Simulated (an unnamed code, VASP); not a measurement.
Si: VASP beside the unnamed code

```
Si
1.0
     1.93161    1.11522    5.83373
    -1.93161    1.11522    5.83373
     0.00000   -2.23044    5.83373
Si
4
Direct
  0.92871 0.92871 0.92871
  0.22312 0.22312 0.22312
  0.77688 0.77688 0.77688
  0.07129 0.07129 0.07129
```

Alike in both runs: functional LDA; k mesh 6 × 6 × 6; occupations gaussian, width 0.1 eV; no spin polarisation.

The unnamed code relaxed the structure, and its values are those at the end. VASP's run is a single point on that final structure, the one shown.

|  | VASP | unnamed code |
| --- | --- | --- |
| version | VASP 6.6.1 | unnamed code |
| potentials or method | VASP PAW LDA potentials, release 64 (Si) | scalar-relativistic, plane waves, PAW |
| plane-wave cutoff (eV) | 520 | 420 |
| valence electrons in the cell | 16 | 16 |

The unnamed code gave:

| Quantity | Value |
| --- | --- |
| gap on the k mesh at the Fermi level (eV) | none |
| pressure (GPa) | -0.1 |
| rms of the force components (eV/Å) | 0.012 |

**Question.** Estimate VASP's values.

**Answer.** gap on the k mesh at the Fermi level (eV): none; pressure (GPa): 0.0; rms of the force components (eV/Å): 0.013.

LDA's correlation is that of Perdew and Zunger in VASP and of Perdew and Wang (1992) in the unnamed code. A gap of «none» marks a metal or a gap that the smearing closes.

Cost of the runs:

|  | VASP | unnamed code |
| --- | --- | --- |
| wall time | not given | 41 s |
| run on | 1 core | 1 thread |
| processor | Intel Xeon 8259CL | Intel Xeon Platinum 8488C (Sapphire Rapids) |
| launch command | `mpirun -np 1 vasp_std > vasp.out` | `dft run input.yaml --threads 1 --pin off --max-ram 2560MiB --backend cpu --events-out ev --progress --plain --runs-dir out` |

Each time is that of a single run on a shared host, so it is rough. The unnamed code's time covers its whole relaxation, of 21 steps. The unnamed code was a development build.
